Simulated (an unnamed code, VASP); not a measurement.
# Two plane-wave programs on TiSi2

File INCAR:

```
SYSTEM = TiSi2
PREC = Accurate ; ENCUT = 520
EDIFF = 1E-6 ; ISMEAR = 0
SIGMA = 0.15 ; LREAL = .False.
LASPH = .True. ; NELM = 60
ALGO = Normal ; ISIF = 2
LWAVE = .False. ; LCHARG = .False.
GGA = CA ; NBANDS = 17
```

File KPOINTS:

```
regular mesh
0
Gamma
  18 18 18
  0 0 0
```

The input POSCAR:

```
TiSi2
1.0
   -1.4142358918      1.6390264877      4.0241028366
    1.4142358918     -1.6390264877      4.0241028366
    1.4142358918      1.6390264877     -4.0241028366
Ti Si
1 2
Direct
    0.0000000000      0.0000000000      0.0000000000
    0.3309289791      0.3309289791      0.0000000000
    0.6690710209      0.6690710209      0.0000000000
```

Input for the unnamed code:

```yaml
crystal:
  lattice:
    - [-1.4142358918, 1.6390264877, 4.0241028366]
    - [1.4142358918, -1.6390264877, 4.0241028366]
    - [1.4142358918, 1.6390264877, -4.0241028366]
  atoms:
    - { symbol: Ti, position: [0.0, 0.0, 0.0] }
    - { symbol: Si, position: [0.3309289791, 0.3309289791, 0.0] }
    - { symbol: Si, position: [0.6690710209, 0.6690710209, 0.0] }
basis:
  ecutwfc: 520.0
kpoints:
  mp_grid: { grid: [18, 18, 18] }
hamiltonian:
  xc: lda
  pseudopotentials: { kind: paw, paw: { folder: soft_1 } }
scf:
  occupations: { method: gaussian, width: 0.15 }
output:
  forces: true
  stress: true
  eigenvalues: true
```

Alike in both runs: task single point; functional LDA; k mesh 18 × 18 × 18; occupations gaussian, width 0.15 eV; no spin polarisation.

```csv
,VASP,unnamed code
version,VASP 6.6.1,unnamed code
potentials or method,"VASP PAW LDA potentials, release 64 (Ti_sv, Si)","scalar-relativistic, plane waves, PAW"
plane-wave cutoff (eV),520,520
valence electrons in the cell,20,20
```

|  | VASP | unnamed code | unnamed code less VASP |
| --- | --- | --- | --- |
| gap on the k mesh at the Fermi level (eV) | none | none | - |
| pressure (GPa) | 15.7 | 15.4 | -0.22 |
| traceless stress, the component that is largest in VASP (GPa) | -1.35 | -1.29 | +0.063 |
| rms of the force components (eV/Å) | 0.039 | 0.038 | -0.0012 |

The unnamed code warns that its potentials were made for another functional, while VASP's fit it. LDA's correlation is that of Perdew and Zunger in VASP and of Perdew and Wang (1992) in the unnamed code. Atom by atom the forces differ by 0.001 eV/Å (rms over components). A gap of «none» marks a metal or a gap that the smearing closes.

Run times:

- unnamed code: 29 s of wall time on 2 threads of an Arm Neoverse N1, started by `dft run input.yaml --threads 2 --pin off --max-ram 4096MiB --backend cpu --events-out ev --progress --plain --runs-dir out`.

Each time is that of a single run on a shared host, so it is rough. A time includes anything else that the run computed. The unnamed code was a development build.
